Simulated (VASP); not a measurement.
**Ga4As3P: single point with PBE**

Crystal: Ga4As3P.

```
Ga P As
1.0
     4.01887    0.00000    0.00000
     0.00000    4.01972    5.68535
     0.00000   -4.01972    5.68535
Ga P As
4 1 3
Direct
  0.00000 0.50760 0.99700
  0.50000 0.99524 0.99524
  0.50000 0.50026 0.50026
  0.00000 0.99700 0.50760
  0.00000 0.87502 0.87502
  0.50000 0.37485 0.87523
  0.00000 0.37480 0.37480
  0.50000 0.87523 0.37485
```

```yaml
Program: VASP 6.6.1
Task: single point
Functional: PBE
Potentials_or_basis: VASP PAW PBE potentials, release 64 (Ga_d, P, As)
Cutoff: 520 eV
k_mesh: 10 × 6 × 6
Occupations: gaussian, width 0.01 eV
Spin: no spin polarisation
```

- Pressure: 0.1 GPa
- Largest force: 0.013 eV/Å
- Band gap on the k mesh: 0.44 eV

Forces in eV/Å, atoms in the order of the input:
```
Ga   0.000  0.010  0.007
Ga   0.000  0.000 -0.013
Ga   0.000  0.000  0.001
Ga   0.000 -0.010  0.007
P    0.000  0.000 -0.002
As   0.000  0.000  0.000
As   0.000  0.000  0.000
As   0.000  0.000  0.000
```

Levels at points of the mesh, in eV from the valence-band top:
| k point | band 33 | band 34 | band 35 | band 36 | band 37 | band 38 | band 39 | band 40 |
| --- | --- | --- | --- | --- | --- | --- | --- | --- |
| (0.00, 0.00, 0.00) | -0.97 | -0.03 | -0.02 | 0.00 | 0.44 | 0.98 | 0.99 | 1.54 |
| (0.50, 0.00, 0.00) | -3.20 | -3.11 | -1.33 | -1.05 | 2.57 | 2.80 | 4.38 | 4.39 |
| (0.00, 0.50, 0.00) | -0.84 | -0.77 | -0.53 | -0.53 | 1.29 | 1.55 | 2.10 | 2.33 |
| (0.50, 0.50, 0.00) | -2.17 | -1.99 | -1.87 | -1.84 | 2.01 | 2.17 | 2.32 | 2.35 |
| (0.00, 0.50, 0.50) | -1.51 | -1.50 | -1.21 | -1.05 | 1.85 | 2.10 | 2.59 | 2.81 |
| (0.50, 0.50, 0.50) | -1.25 | -1.11 | -1.10 | -0.97 | 0.95 | 1.00 | 1.41 | 1.67 |

Run time: 18 min on 1 thread of Intel(R) Xeon(R) Processor (Emerald Rapids), with other jobs on the host, peak memory 0.64 GiB.

Caveat: semilocal functionals underestimate gaps, and a narrow one can read as zero.
